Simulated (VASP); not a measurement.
## Fe: single point with BLYP

Crystal: Fe.

```
CELL_PARAMETERS angstrom
0.00000 2.02857 2.02874
1.43495 0.00000 2.02874
1.43495 2.02857 0.00000
ATOMIC_POSITIONS crystal
Fe 0.00000 0.00000 0.00000
```

```json
{
  "Program": "VASP 6.6.1",
  "Task": "single point",
  "Functional": "BLYP",
  "Potentials or basis": "VASP PAW PBE potentials, release 64 (Fe)",
  "Cutoff": "520 eV",
  "k mesh": "13 × 13 × 13",
  "Occupations": "fermi-dirac, width 0.05 eV",
  "Spin": "collinear spin, ferromagnetic start",
  "Starting moments": "[3.0] μB",
  "Dipole correction": "no",
  "Further INCAR settings": "ALGO = Normal; EDIFF = 1e-06; NBANDS = 14"
}
```

| Item | Value |
| --- | --- |
| Pressure | 0.4 GPa |
| Net moment | 2.18 μB per cell |
| Site moments | Fe +2.18 μB |
| Valence electrons inside the program's atomic spheres | Fe 7.23 |

Levels at points of the mesh, in eV from the Fermi level:
Spin up:
```tsv
k point	band 3	band 4	band 5	band 6	band 7	band 8
(0.00, 0.00, 0.00)	-2.20	-2.20	-1.06	-1.06	24.94	24.95
```
Spin down:
```
           k point  band 1  band 2  band 3  band 4  band 5  band 6
(0.00, 0.00, 0.00)   -7.88   -0.40   -0.40   -0.40    1.60    1.60
```

It took 2.9 min on 1 thread of Intel Xeon 8259CL (shared host), peak memory 0.2 GiB.

Caveat: the PAW data sets were made with another functional, which shifts forces and pressure a little.
